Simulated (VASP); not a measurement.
# Al3CoRu2: single point with PBE

Crystal: Al3CoRu2.

```
Al Co Ru
1.0
     4.18890    0.00000    0.00000
    -2.09445    3.62769    0.00000
     0.00000    0.00000    5.12329
Al Co Ru
3 1 2
Direct
  0.66667 0.33333 0.83640
  0.33333 0.66667 0.16360
  0.00000 0.00000 0.50000
  0.00000 0.00000 0.00000
  0.66667 0.33333 0.32829
  0.33333 0.66667 0.67171
```

```json
{
 "Program": "VASP 6.6.1",
 "Task": "single point",
 "Functional": "PBE",
 "Potentials or basis": "VASP PAW PBE potentials, release 64 (Al, Co, Ru_pv)",
 "Cutoff": "520 eV",
 "k mesh": "6 × 6 × 4",
 "Occupations": "gaussian, width 0.1 eV",
 "Spin": "collinear spin, ferromagnetic start",
 "Starting moments": "[0.0, 0.0, 0.0, 3.0, 0.0, 0.0] μB",
 "Dipole correction": "no",
 "Further INCAR settings": "ALGO = Normal; EDIFF = 1e-06; NBANDS = 36"
}
```

```
Pressure                                              : -0.2 GPa
Largest force                                         : 0.010 eV/Å
Band gap on the k mesh                                : zero (filled and empty bands overlap)
Net moment                                            : 0.00 μB per cell
Valence electrons inside the program's atomic spheres : Al 0.81; Co 8.29; Ru 12.84
```

Forces on the atoms (eV/Å):
```
Al   0.000  0.000  0.009
Al   0.000  0.000 -0.009
Al   0.000  0.000  0.000
Co   0.000  0.000  0.000
Ru   0.000  0.000  0.010
Ru   0.000  0.000 -0.010
```

Levels at points of the mesh, in eV from the Fermi level:
Spin up:
| k point | band 20 | band 21 | band 22 | band 23 | band 24 | band 25 | band 26 | band 27 |
| --- | --- | --- | --- | --- | --- | --- | --- | --- |
| (0.00, 0.00, 0.00) | -0.54 | -0.41 | -0.06 | -0.06 | -0.04 | 4.08 | 4.08 | 4.55 |
| (0.50, 0.00, 0.00) | -1.08 | -0.98 | -0.85 | -0.69 | -0.62 | 0.96 | 2.03 | 3.25 |
| (0.00, 0.00, 0.50) | -0.71 | -0.71 | 0.96 | 0.96 | 2.98 | 3.53 | 3.53 | 3.66 |
| (0.50, 0.00, 0.50) | -0.85 | -0.81 | -0.75 | -0.65 | 0.09 | 1.61 | 2.37 | 3.25 |
Spin down:
```
           k point  band 19  band 20  band 21  band 22  band 23  band 24  band 25  band 26  band 27  band 28
(0.00, 0.00, 0.00)    -0.54    -0.54    -0.41    -0.06    -0.06    -0.04     4.08     4.08     4.55     4.81
(0.50, 0.00, 0.00)    -1.09    -1.08    -0.98    -0.85    -0.69    -0.62     0.96     2.03     3.25     4.43
(0.00, 0.00, 0.50)    -0.86    -0.71    -0.71     0.96     0.96     2.98     3.53     3.53     3.66     4.59
(0.50, 0.00, 0.50)    -1.23    -0.85    -0.81    -0.75    -0.65     0.10     1.61     2.37     3.25     4.31
```

Wall time 83 s on 1 thread of AMD EPYC 9R45 96-Core Processor (Zen 5), with other jobs on the host, peak memory 0.26 GiB.

Caveat: the moments typed at the start vanished in this run.
